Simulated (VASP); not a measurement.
The system is TaSi4W.

```xyz
6
Lattice="0.0000 3.6211 3.6211 3.6211 0.0000 3.6211 3.6211 3.6211 0.0000" Properties=species:S:1:pos:R:3 pbc="T T T"
Ta    0.0000    0.0000    0.0000
Si    4.6489    4.6489    4.6489
Si    2.5932    2.5932    4.6489
Si    2.5932    4.6489    2.5932
Si    4.6489    2.5932    2.5932
W     1.8105    1.8105    1.8105
```

The cell was generated, and may not be a known phase.

```yaml
Program: VASP 6.6.1
Task: relaxation of cell and atoms
Functional: PBE
Potentials_or_basis: VASP PAW PBE potentials, release 64 (Ta_pv, Si, W_sv)
Cutoff: 500 eV
k_mesh: 4 × 4 × 4
Occupations: gaussian, width 0.2 eV
Spin: no spin polarisation
```

At the start: pressure -6.7 GPa; volume 15.83 Å³/atom.

**Question.** Where does the relaxation end?

**Answer.** Over 8 steps the energy falls by 487.2 meV/atom and the volume is 13.60 Å³/atom (-14.1 %); space group F-43m (No. 216, to 0.1 Å) before and after.

Step by step:
| step | energy change (eV) | largest force (eV/Å) | pressure (GPa) | volume (Å³) |
| --- | --- | --- | --- | --- |
| 1 | 0.0000 | 5.6309 | -6.66 | 94.96 |
| 2 | -2.6335 | 1.5205 | -7.43 | 86.20 |
| 3 | -2.7039 | 0.2230 | -10.60 | 87.57 |
| 4 | -2.7098 | 0.4547 | -10.11 | 87.30 |
| 5 | -2.5707 | 1.2202 | 17.20 | 75.64 |
| 6 | -2.8904 | 0.7367 | -0.55 | 81.96 |
| 7 | -2.9177 | 0.3031 | 0.37 | 81.42 |
| 8 | -2.9232 | 0.0013 | 0.02 | 81.57 |

Final structure:
```
Ta Si W
1.0
     0.00000    3.44223    3.44223
     3.44223    0.00000    3.44223
     3.44223    3.44223    0.00000
Ta Si W
1 4 1
Direct
  0.00000 0.00000 0.00000
  0.62469 0.62469 0.62469
  0.62469 0.62469 0.12592
  0.62469 0.12592 0.62469
  0.12592 0.62469 0.62469
  0.25000 0.25000 0.25000
```

Caveat: the k points lie up to 0.40 Å⁻¹ apart in the final cell, too coarse for converged energies and pressures of a metal; an odd number of electrons without spin polarisation forces a metal; a magnetic or distorted state may lie lower.

The PBE cell relaxation behind this (6 atoms in its input) took 2.8 min of wall time on one MPI rank of Intel Xeon 8481C. Launch command: `mpirun -np 1 vasp_std > vasp.out`. The host was shared with other jobs.
